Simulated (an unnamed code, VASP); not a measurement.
# C: VASP beside the unnamed code

```
C
1.0
     0.00000    2.14109    3.37017
     1.23613    0.00000    3.37017
     1.23613    2.14109    0.00000
C
2
Cartesian
  1.2361 0.7137 3.3702
  1.2361 3.5685 3.3702
```

Change from the starting cell: volume scaled by 1.02.

Alike in both runs: task single point; functional PBE; k mesh 18 × 18 × 18; occupations fermi-dirac, width 0.05 eV; no spin polarisation.

```csv
,VASP,unnamed code
version,VASP 6.6.1,unnamed code
potentials or method,"VASP PAW PBE potentials, release 64 (C), cutoff 520 eV","all-electron LAPW, scalar-relativistic"
```

|  | VASP | unnamed code | unnamed code less VASP |
| --- | --- | --- | --- |
| pressure (GPa) | -0.5 | -1.0 | -0.49 |
| traceless stress, the component that is largest in VASP (GPa) | 4.10 | 4.70 | +0.597 |

The unnamed code ran all-electron here, and VASP with PAW potentials.

Time and hardware:

|  | VASP | unnamed code |
| --- | --- | --- |
| wall time | not given | 114 s |
| run on | 1 core | 1 thread |
| processor | Intel Xeon Platinum 8559C (Emerald Rapids) | Arm Neoverse V1 |
| launch command | `mpirun -np 1 vasp_std > vasp.out` | `dft run input.yaml --threads 1 --pin off --max-ram 2048MiB --backend cpu --events-out ev --progress --plain --runs-dir out` |

Each time is that of a single run on a host shared with other jobs, which can slow it. A time includes anything else that the run computed. The unnamed code was a development build.
